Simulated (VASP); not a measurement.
# Ga (R-3m) in VASP: single point with r2SCAN

Aim: the single point of Ga with r2SCAN.

All numbers are computed with VASP 6.6.1; they aren't measurements. Logs are shortened: lines on timing, memory, paths and dates and some standing lists are left out, and cuts for length are marked.

## 1. The cell of the first run

The structure is trigonal, space group R-3m (No. 166). The conventional cell has a = 3.066 Å, b = 3.066 Å, c = 5.939 Å, α = 90.00°, β = 90.00°, γ = 120.00°. Ga (site symmetry -3m) has 12 Ga at 2.66 to 3.07 Å within 3.5 Å.

## 2. Single point, r2SCAN

The input, POSCAR:

```
Ga
1.0
    2.6558050000      0.0000000000      0.0000000000
    0.8856510000      2.5037830000      0.0000000000
    0.8856510000      0.6261510000      2.4242240000
Ga
1
Direct
    0.0000000000      0.0000000000      0.0000000000
```

The input, INCAR.step1:

```
PREC     = Accurate       # precision mode
ENCUT    = 550            # plane-wave cutoff, eV
ISMEAR   = 0              # smearing method
SIGMA    = 0.0308         # smearing width, eV
LREAL    = F              # projectors in reciprocal space
LASPH    = T              # aspherical terms in the spheres
NELM     = 120            # most SCF steps
NBANDS   = 12             # bands
GGA      = PE             # functional
ALGO     = Normal         # electronic algorithm
EDIFF    = 1E-5           # SCF threshold, eV
LWAVE    = T              # write WAVECAR
LCHARG   = F              # write CHGCAR
GGA_COMPAT= F
```

The input, INCAR.step2:

```
PREC     = Accurate       # precision mode
ENCUT    = 550            # plane-wave cutoff, eV
EDIFF    = 1E-6           # SCF threshold, eV
ISMEAR   = 0              # smearing method
SIGMA    = 0.0308         # smearing width, eV
LREAL    = F              # projectors in reciprocal space
LASPH    = T              # aspherical terms in the spheres
NELM     = 120            # most SCF steps
ALGO     = Normal         # electronic algorithm
ISIF     = 2              # what is computed and relaxed
LWAVE    = F              # write WAVECAR
LCHARG   = T              # write CHGCAR
METAGGA  = R2SCAN         # meta-GGA
LMIXTAU  = T            
LELF     = T              # ELF
LVHAR    = T            
NBANDS   = 12             # bands
ISTART   = 1            
GGA_COMPAT= F
```

The input, KPOINTS:

```
Automatic mesh
0
Gamma
  10 10 10
```

Potentials or basis: VASP PAW PBE potentials, release 64 (Ga_d).

The run is started by

```
$ cat potpaw_PBE.64/Ga_d/POTCAR > POTCAR
$ cp INCAR.step1 INCAR
$ mpirun -np 1 vasp_std > vasp.out
$ cp INCAR.step2 INCAR
$ mpirun -np 1 vasp_std > vasp.out
```

OUTCAR:

```text
PREC = Accurate
   ENCUT = 550
   EDIFF = 1E-6
   ISMEAR = 0
   LREAL = F
   LASPH = T
   NELM = 120
   ISIF = 2
   METAGGA = R2SCAN
   ISTART = 1

 ion  position               nearest neighbor table
   1  0.000  0.000  0.000-

  LATTYP: Found a trigonal (rhomboedric) cell.
 ALAT       =     2.6558050000
 COS(alpha) =     0.3334772593

  Lattice vectors:

 A1 = (   2.6558050000,   0.0000000000,   0.0000000000)
 A2 = (   0.8856510000,   2.5037830000,   0.0000000000)
 A3 = (   0.8856510000,   0.6261510000,   2.4242240000)

Analysis of symmetry for initial positions (statically):
=====================================================================
 Subroutine PRICEL returns:
 Original cell was already a primitive cell.

 Routine SETGRP: Setting up the symmetry group for a
 trigonal (rhombohedral) supercell.

 Subroutine GETGRP returns: Found 12 space group operations
 (whereof 12 operations were pure point group operations)
 out of a pool of 12 trial point group operations.

The static configuration has the point symmetry D_3d.

Analysis of symmetry for dynamics (positions and initial velocities):
=====================================================================
 Subroutine PRICEL returns:
 Original cell was already a primitive cell.

 Routine SETGRP: Setting up the symmetry group for a
 trigonal (rhombohedral) supercell.

 Subroutine GETGRP returns: Found 12 space group operations
 (whereof 12 operations were pure point group operations)
 out of a pool of 12 trial point group operations.

The dynamic configuration has the point symmetry D_3d.

 Subroutine INISYM returns: Found 12 space group operations
 (whereof 12 operations are pure point group operations),
 and found     1 'primitive' translations

----------------------------------------------------------------------------------------

                                     Primitive cell

  volume of cell :      16.1200

  direct lattice vectors                    reciprocal lattice vectors
     2.655805000  0.000000000  0.000000000     0.376533669 -0.133189426 -0.103159084
     0.885651000  2.503783000  0.000000000     0.000000000  0.399395635 -0.103159599
     0.885651000  0.626151000  2.424224000     0.000000000  0.000000000  0.412503135

  length of vectors
     2.655805000  2.655806282  2.655805861     0.412503119  0.412503062  0.412503135

  position of ions in fractional coordinates (direct lattice)
     0.000000000  0.000000000  0.000000000

  ion indices of the primitive-cell ions
   primitive index   ion index
                 1           1

----------------------------------------------------------------------------------------

 KPOINTS: Automatic mesh

Automatic generation of k-mesh.
 Grid dimensions read from file:
 generate k-points for:   10   10   10

 Generating k-lattice:

  Cartesian coordinates                     Fractional coordinates (reciprocal lattice)
     0.037653367 -0.013318943 -0.010315908     0.100000000  0.000000000 -0.000000000
     0.000000000  0.039939563 -0.010315960     0.000000000  0.100000000  0.000000000
     0.000000000  0.000000000  0.041250314     0.000000000  0.000000000  0.100000000

  Length of vectors
     0.041250312  0.041250306  0.041250314

  Shift w.r.t. Gamma in fractional coordinates (k-lattice)
     0.000000000  0.000000000  0.000000000

 Subroutine IBZKPT returns following result:
 ===========================================

 Found    116 irreducible k-points:

 Following reciprocal coordinates:
            Coordinates               Weight
  0.000000  0.000000  0.000000      1.000000
  0.100000 -0.000000 -0.000000      6.000000
  0.200000 -0.000000 -0.000000      6.000000
  0.300000 -0.000000  0.000000      6.000000
  0.400000  0.000000  0.000000      6.000000
  0.500000 -0.000000  0.000000      3.000000
[... 16 lines left out ...]
  0.300000  0.300000  0.000000      6.000000
  0.400000  0.300000  0.000000     12.000000
 [... further k-points ...]
   k-points           NKPTS =    116   k-points in BZ     NKDIM =    116   number of bands    NBANDS=     12
   number of dos      NEDOS =    301   number of ions     NIONS =      1
   total plane-waves  NPLWV =   8000
   dimension x,y,z NGX =    20 NGY =   20 NGZ =   20
   dimension x,y,z NGXF=    40 NGYF=   40 NGZF=   40
   ions per type =               1
   NGX,Y,Z   is equivalent  to a cutoff of  12.52, 12.52, 12.52 a.u.
   NGXF,Y,Z  is equivalent  to a cutoff of  25.04, 25.04, 25.04 a.u.
 SYSTEM =  unknown system
   PREC   = accura    normal or accurate (medium, high low for compatibility)
   ISTART =      1    job   : 0-new  1-cont  2-samecut
   ICHARG =      0    charge: 1-file 2-atom 10-const
   ISPIN  =      1    spin polarized calculation?
   LNONCOLLINEAR =      F non collinear calculations
   LSORBIT =      F    spin-orbit coupling
   LASPH  =      T    aspherical Exc in radial PAW
   ENCUT  =  550.0 eV  40.42 Ry    6.36 a.u.   5.08  5.08  5.08*2*pi/ulx,y,z
   NELM   =    120;   NELMIN=  2; NELMDL=  0     # of ELM steps
   EDIFF  = 0.1E-05   stopping-criterion for ELM
   LREAL  =      F    real-space projection
   EDIFFG = 0.1E-04   stopping-criterion for IOM
   NSW    =      0    number of steps for IOM
   IBRION =     -1    ionic relax: 0-MD 1-quasi-New 2-CG
   NFREE  =      0    steps in history (QN), initial steepest desc. (CG)
   ISIF   =      2    stress and relaxation
   ISYM   =      2    0-nonsym 1-usesym 2-fastsym
   POTIM  = 0.5000    time-step for ionic-motion
   TEBEG  =    0.0;   TEEND  =   0.0 temperature during run
   PSTRESS=    0.0 pullay stress
   NELECT =      13.0000    total number of electrons
   NUPDOWN=      -1.0000    fix difference up-down
   EMIN   =  10.00;   EMAX   =-10.00  energy-range for DOS
   EFERMI =   0.00;   METHOD = LEGACY
   ISMEAR =     0;   SIGMA  =   0.03  broadening in eV -4-tet -1-fermi 0-gaus
   EFERMI_NEDOS =   21; number of points for ismear=-14 and -15
   IALGO  =     38    algorithm
   IMIX   =      4    mixing-type and parameters
     AMIX     =   0.40;   BMIX     =  1.00
     AMIX_MAG =   1.60;   BMIX_MAG =  1.00
  volume/ion in A,a.u.               =      16.12       108.78
  Fermi-wavevector in a.u.,A,eV,Ry     =   1.523821  2.879605 31.593160  2.322032
  Thomas-Fermi vector in A             =   2.632212
   LORBIT       =      0    0 simple, 1 ext, 2 COOP (PROOUT), +10 PAW based schemes
   METAGGA = R2SCAN    functional components
   LHFCALC =     F    Hartree Fock is set to
   AEXX    =    0.0000 exact exchange contribution
   IVDW    =     0    specifies the selected vdW correction
   LEPSILON=     F    determine dielectric tensor
   LRPA    =     F    only Hartree local field effects (RPA)
 non-spin polarized calculation
 Gauss-broadening in eV      SIGMA  =   0.03
  energy-cutoff  :      550.00
  volume of cell :       16.12
 maximum number of plane-waves:       488
   NGX = 11   NGY = 11   NGZ = 11

 number of electron      12.9999994 magnetization

 Free energy of the ion-electron system (eV)
  ---------------------------------------------------
  ext. energy  EPLUGINS =         0.00000000
  ---------------------------------------------------
  free energy    TOTEN  =       -11.27076598 eV

  energy without entropy =      -11.27062448  energy(sigma->0) =      -11.27069523

 E-fermi :   6.9878     XC(G=0): -13.0450

 val. band max:        6.9470616758   @ k =  -0.4000  -0.4000   0.2000
 cond. band min:       7.0021817152   @ k =  -0.4000  -0.4000   0.3000
 fundamental gap:      0.0551200394
 Fermi energy:         6.9877724676

 k-point     1 :       0.0000    0.0000    0.0000
  band No.  band energies     occupation
      1      -8.8615      2.00000
      2      -8.8615      2.00000
      3      -8.4505      2.00000
      4      -8.4258      2.00000
      5      -8.4258      2.00000
      6      -5.9679      2.00000
      7      19.4558      0.00000
      8      19.4558      0.00000
      9      20.9088      0.00000
     10      22.7654      0.00000
     11      22.7654      0.00000
     12      26.6255      0.00000

 k-point     2 :       0.1000   -0.0000   -0.0000
  band No.  band energies     occupation
      1      -8.8559      2.00000
      2      -8.8405      2.00000
      3      -8.4502      2.00000
      4      -8.4341      2.00000
      5      -8.4271      2.00000
      6      -5.6911      2.00000
      7      16.3317      0.00000
      8      19.2353      0.00000
      9      20.3194      0.00000
     10      23.4620      0.00000
     11      25.4122      0.00000
     12      28.2845      0.00000

 k-point     3 :       0.2000   -0.0000   -0.0000
  band No.  band energies     occupation
      1      -8.8459      2.00000
      2      -8.8101      2.00000
      3      -8.4509      2.00000
      4      -8.4458      2.00000
      5      -8.4177      2.00000
      6      -4.8478      2.00000
      7      11.9392      0.00000
      8      18.9617      0.00000
      9      20.1791      0.00000
     10      25.0126      0.00000
     11      27.1685      0.00000
     12      28.3388      0.00000
[... 286 lines left out ...]
 k-point    23 :       0.3000    0.3000    0.0000
  band No.  band energies     occupation
      1      -8.8897      2.00000
      2      -8.7133      2.00000
      3      -8.4762      2.00000
      4      -8.3962      2.00000
      5      -8.3796      2.00000
      6      -2.1978      2.00000
      7      11.7939      0.00000
      8      13.3521      0.00000
      9      16.3123      0.00000
     10      16.9942      0.00000
     11      23.4409      0.00000
     12      33.4895      0.00000

 k-point    24 :       0.4000    0.3000    0.0000
  band No.  band energies     occupation
      1      -8.9080      2.00000
      2      -8.7655      2.00000
      3      -8.4482      2.00000
      4      -8.3958      2.00000
      5      -8.3093      2.00000
      6      -0.6540      2.00000
      7       8.8448      0.00000
      8      11.9689      0.00000
      9      16.8861      0.00000
     10      17.1021      0.00000
     11      22.4525      0.00000
     12      32.5196      0.00000

 [... further k-points ...]

------------------------ aborting loop because EDIFF is reached ----------------------------------------

  FORCE on cell =-STRESS in cart. coord.  units (eV):
  Direction    XX          YY          ZZ          XY          YZ          ZX
  --------------------------------------------------------------------------------------
  -------------------------------------------------------------------------------------
  Total        0.8433810      0.9168361      0.9462057     -0.1038296     -0.0568547     -0.0804190
  in kB       83.8240766     91.1248176     94.0438742    -10.3196769     -5.6508206     -7.9928869
  external PRESSURE =      89.6642561 kB  Pullay stress =       0.0000000 kB

 VOLUME and BASIS-vectors are now :
 -----------------------------------------------------------------------------
  energy-cutoff  :      550.00
  volume of cell :       16.12
      direct lattice vectors                 reciprocal lattice vectors
     2.655805000  0.000000000  0.000000000     0.376533669 -0.133189426 -0.103159084
     0.885651000  2.503783000  0.000000000     0.000000000  0.399395635 -0.103159599
     0.885651000  0.626151000  2.424224000     0.000000000  0.000000000  0.412503135

 POSITION                                       TOTAL-FORCE (eV/Angst)
 -----------------------------------------------------------------------------------
      0.00000      0.00000      0.00000        -0.000000     -0.000000      0.000000
 -----------------------------------------------------------------------------------
    total drift:                                0.000000      0.000000      0.000000

  FREE ENERGIE OF THE ION-ELECTRON SYSTEM (eV)
  ---------------------------------------------------
  free  energy   TOTEN  =       -11.2707659818 eV

  energy  without entropy=      -11.2706244824  energy(sigma->0) =      -11.27069523
```

Run time: 40 s. Hardware: 1 thread of Intel Xeon 8481C, shared host; peak memory 0.14 GiB.

Results:

```yaml
Free_energy: -11.2708 eV
Pressure: 9.0 GPa
Band_gap_on_the_k_mesh: zero (an odd number of electrons rules out a gap without spin polarisation)
```

Stress tensor (GPa, compression positive):
```
 8.38 -1.03 -0.80
-1.03  9.11 -0.57
-0.80 -0.57  9.40
```

Caveat: the cell stands under pressure; the PAW data sets were made with another functional, which shifts forces and pressure a little.

The gap in the log of VASP goes by the Fermi energy; the results here count the filled bands.